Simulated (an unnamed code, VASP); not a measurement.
In2GaAs3: VASP beside the unnamed code

File INCAR:

```
SYSTEM = In2GaAs3
PREC     = Accurate       ! precision mode
ENCUT    = 570            ! plane-wave cutoff, eV
EDIFF    = 1E-7           ! SCF threshold, eV
ISMEAR   = 0              ! smearing method
SIGMA    = 0.1            ! smearing width, eV
LREAL    = .FALSE.        ! projectors in reciprocal space
LASPH    = .TRUE.         ! aspherical terms in the spheres
NELM     = 120            ! most SCF steps
ALGO     = Normal         ! electronic algorithm
ISIF     = 3              ! what is computed and relaxed
LWAVE    = .FALSE.        ! write WAVECAR
LCHARG   = .FALSE.        ! write CHGCAR
GGA      = PS             ! functional
IBRION   = 2              ! ionic algorithm
NSW      = 80             ! ionic steps
EDIFFG   = -0.01          ! ionic threshold
GGA_COMPAT= .FALSE.      
NELMIN   = 4            
KPAR     = 2
```

The input KPOINTS:

```
regular mesh
0
G
  2 2 2
  0 0 0
```

File POSCAR:

```
In2GaAs3
1.0
   -2.1401840000      2.1401840000      9.0600640000
    2.1401840000     -2.1401840000      9.0600640000
    2.1401840000      2.1401840000     -9.0600640000
In Ga As
2 1 3
Direct
    0.3367560000      0.3367560000      0.0000000000
    0.6632440000      0.6632440000      0.0000000000
    0.0000000000      0.0000000000      0.0000000000
    0.2500000000      0.7500000000      0.5000000000
    0.5754750000      0.0754750000      0.5000000000
    0.9245250000      0.4245250000      0.5000000000
```

Input for the unnamed code:

```yaml
crystal:
  lattice:
    - [-2.140184, 2.140184, 9.060064]
    - [2.140184, -2.140184, 9.060064]
    - [2.140184, 2.140184, -9.060064]
  atoms:
    - { symbol: In, position: [0.336756, 0.336756, 0.0] }
    - { symbol: In, position: [0.663244, 0.663244, 0.0] }
    - { symbol: Ga, position: [0.0, 0.0, 0.0] }
    - { symbol: As, position: [0.25, 0.75, 0.5] }
    - { symbol: As, position: [0.575475, 0.075475, 0.5] }
    - { symbol: As, position: [0.924525, 0.424525, 0.5] }
basis:
  ecutwfc: 420
kpoints:
  mp_grid: { grid: [2, 2, 2] }
hamiltonian:
  xc: pbesol
scf:
  occupations: { method: gaussian, width: 0.1 }
output:
  forces: true
  stress: true
  eigenvalues: true
relax:
  adjacent_minimum: "off"
  f_tol: 0.01
  max_steps: 60
  cell: { stress_tol: 0.05 }
```

Alike in both runs: task relaxation of cell and atoms; functional PBEsol; k mesh 2 × 2 × 2; occupations gaussian, width 0.1 eV; no spin polarisation.

|  | VASP | unnamed code |
| --- | --- | --- |
| version | VASP 6.6.1 | unnamed code |
| potentials or method | VASP PAW PBE potentials, release 64 (In_d, Ga_d, As) | scalar-relativistic, plane waves, PAW |
| plane-wave cutoff (eV) | 570 | 420 |
| valence electrons in the cell | 54 | 84 |

|  | VASP | unnamed code | unnamed code less VASP |
| --- | --- | --- | --- |
| gap on the k mesh at the Fermi level, each at its own relaxed structure (eV) | none | none | - |
| relaxed volume (Å³/atom) | 22.09 | 22.05 | -0.043 |
| relaxed length of the cell vector where the two differ most in proportion (Å) | 6.197 | 6.190 | -0.0071 |

VASP's potentials were made for PBE, not for PBEsol. A gap of «none» marks a metal or a gap that the smearing closes. VASP's potentials hold 54 valence electrons a cell and the unnamed code's 84, so a difference there can come from the potentials and not from the codes.

The k mesh is coarse, so the values compare programs but aren't converged. Noted on VASP's run: the volume moved by over 15 %.

Cost of the runs:

- unnamed code: 43 s of wall time on 1 thread of an Intel Xeon Platinum 8488C (Sapphire Rapids), started by `dft run input.yaml --threads 1 --pin off --max-ram 2560MiB --backend cpu --events-out ev --progress --plain --runs-dir out`.

Each run was timed once on a shared host, so it is rough. The unnamed code's time covers its whole relaxation, of 19 steps. The unnamed code was a development build. These times show the scale of the cost.
